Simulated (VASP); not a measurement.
TiSn3O8, 12 atoms in the cell. The structure is tetragonal, space group P-4m2 (No. 115). The conventional cell has a = 4.082 Å, b = 4.082 Å, c = 10.261 Å, α = 90.00°, β = 90.00°, γ = 90.00°. Ti (site symmetry -4m2) has 6 O at 2.09 to 2.12 Å within 2.8 Å. Within 2.8 Å of Sn (site symmetry 2mm) lie 6 O at 2.09 to 2.12 Å. Within 2.8 Å of Sn (site symmetry -4m2) lie 6 O at 2.09 to 2.12 Å. Within 2.8 Å of O (site symmetry 2mm) lie 3 Sn at 2.09 to 2.12 Å and 2 O at 2.64 Å. Within 2.8 Å of O (site symmetry 2mm) lie 2 Ti at 2.09 Å and 1 Sn at 2.12 Å and 2 O at 2.64 Å. Within 2.8 Å of O (site symmetry 2mm) lie 3 Sn at 2.09 to 2.12 Å and 2 O at 2.64 Å. O (site symmetry 2mm) has 2 Sn at 2.09 Å and 1 Ti at 2.12 Å and 2 O at 2.64 Å within 2.8 Å. 

| Property | Result |
| --- | --- |
| Program | VASP 6.6.1 |
| Task | single point |
| Functional | PBE |
| Potentials or basis | VASP PAW PBE potentials, release 64 (Ti_sv, Sn_d, O) |
| Cutoff | 520 eV |
| k mesh | 4 × 4 × 2 |
| Occupations | gaussian, width 0.1 eV |
| Spin | collinear spin |
| Starting moments | [1.0, 0.0, 0.0, 0.0, 0.0, 0.0, 0.0, 0.0, 0.0, 0.0, 0.0, 0.0] μB |
| Dipole correction | no |
| Further INCAR settings | ALGO = Normal; EDIFF = 1e-06; NBANDS = 67 |

Potentials or basis: VASP PAW PBE potentials, release 64 (Ti_sv, Sn_d, O).

Command:

```console
$ cat potpaw_PBE.64/Ti_sv/POTCAR potpaw_PBE.64/Sn_d/POTCAR potpaw_PBE.64/O/POTCAR > POTCAR
$ mpirun -np 1 vasp_std > vasp.out
```

Hardware: 1 thread of AMD EPYC 7R43 64-Core Processor (Zen 3) (shared host).

Question: How long does it take, and how much memory?

Answer: It took 5.8 min on 1 thread of AMD EPYC 7R43 64-Core Processor (Zen 3) (shared host), peak memory 0.37 GiB. Counts: scf iterations 18, k points 12.
